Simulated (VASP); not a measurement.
## Hg: single point with LDA

Crystal: Hg.

```xyz
2
Lattice="3.1144 0.0000 0.0000 -1.5572 2.6971 0.0000 0.0000 0.0000 5.2827" Properties=species:S:1:pos:R:3 pbc="T T T"
Hg    0.0000    1.7981    1.3207
Hg    1.5572    0.8990    3.9620
```

```yaml
Program: VASP 6.6.1
Task: single point
Functional: LDA
Potentials_or_basis: VASP PAW LDA potentials, release 64 (Hg)
Cutoff: 520 eV
k_mesh: 11 × 11 × 6
Occupations: fermi-dirac, width 0.1 eV
Spin: no spin polarisation
Dipole_correction: no
Further_INCAR_settings: ALGO = Normal; EDIFF = 1e-06; NBANDS = 19
```

```yaml
Pressure: 0.6 GPa
Band_gap_on_the_k_mesh: zero (bands 12 and 13 overlap by 2.02 eV)
```

Stress tensor (GPa, compression positive):
```
0.60 0.00 0.00
0.00 0.60 0.00
0.00 0.00 0.52
```

Levels at points of the mesh, in eV from the Fermi level:
```csv
k point,band 8,band 9,band 10,band 11,band 12,band 13,band 14,band 15,band 16,band 17
"(0.00, 0.00, 0.00)",-6.56,-6.56,-5.90,-5.90,-2.05,-1.83,13.54,13.64,13.69,13.69
"(0.00, 0.00, 0.50)",-6.83,-6.13,-6.13,-6.13,-6.13,6.21,6.21,13.80,13.80,14.67
```

Run time: 41 s on 1 thread of Oxide Virtual Turin-like Processor (shared host), peak memory 0.14 GiB.

Caveat: spin-orbit coupling is left out, which moves the levels of the heavy elements.
